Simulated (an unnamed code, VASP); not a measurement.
## Two plane-wave programs on CsCl

The input INCAR:

```
ALGO = Normal
EDIFF = 1E-6
ENCUT = 500
GGA = PE
GGA_COMPAT = F
ISIF = 2
ISMEAR = 0
LASPH = T
LCHARG = T
LELF = T
LREAL = F
LVHAR = T
LWAVE = F
NBANDS = 15
NELM = 120
PREC = Accurate
SIGMA = 0.05
```

The input KPOINTS:

```
k-points
0
Gamma
  6 6 6
```

Contents of POSCAR:

```
CsCl
1.0
    4.1230000000      0.0000000000      0.0000000000
    0.0000000000      4.1230000000      0.0000000000
    0.0000000000      0.0000000000      3.9168500000
Cs Cl
1 1
Direct
    0.0000000000      0.0000000000      0.0000000000
    0.5000000000      0.5000000000      0.5000000000
```

Input for the unnamed code:

```yaml
crystal:
  lattice:
    - [4.123, 0.0, 0.0]
    - [0.0, 4.123, 0.0]
    - [0.0, 0.0, 3.91685]
  atoms:
    - { symbol: Cs, position: [0.0, 0.0, 0.0] }
    - { symbol: Cl, position: [0.5, 0.5, 0.5] }
basis:
  ecutwfc: 420
kpoints:
  mp_grid: { grid: [6, 6, 6] }
hamiltonian:
  xc: pbe
scf:
  occupations: { method: gaussian, width: 0.05 }
output:
  forces: true
  stress: true
  eigenvalues: true
```

Change from the starting cell: strain +0.000 along x and y, -0.050 along z, atoms carried along.

Alike in both runs: task single point; functional PBE; k mesh 6 × 6 × 6; occupations gaussian, width 0.05 eV; no spin polarisation.

```csv
,VASP,unnamed code
version,VASP 6.6.1,unnamed code
potentials or method,"VASP PAW PBE potentials, release 64 (Cs_sv, Cl), cutoff 500 eV","scalar-relativistic, plane waves, PAW"
valence electrons in the cell,16,16
```

The unnamed code gave:

```
gap on the k mesh at the Fermi level (eV)                     : 5.16
least direct gap on the mesh (eV)                             : 5.16
pressure (GPa)                                                : 2.1
traceless stress, the component that is largest in VASP (GPa) : 1.05
```

**Question.** Estimate VASP's values.

**Answer.** gap on the k mesh at the Fermi level (eV): 5.15; least direct gap on the mesh (eV): 5.15; pressure (GPa): 2.2; traceless stress, the component that is largest in VASP (GPa): 1.05.

With one functional, cell and mesh, what is left measures potentials, basis and numerics.

Spin-orbit coupling is off throughout.

Time and hardware:

- unnamed code: 2.3 s of wall time on 1 thread of an Arm Neoverse V1, started by `dft run input.yaml --threads 1 --pin off --max-ram 2560MiB --backend cpu --events-out ev --progress --plain --runs-dir out`.

Each time is that of a single run on a shared host, so it is rough. A time includes anything else that the run computed. The unnamed code was a development build. These times show the scale of the cost.
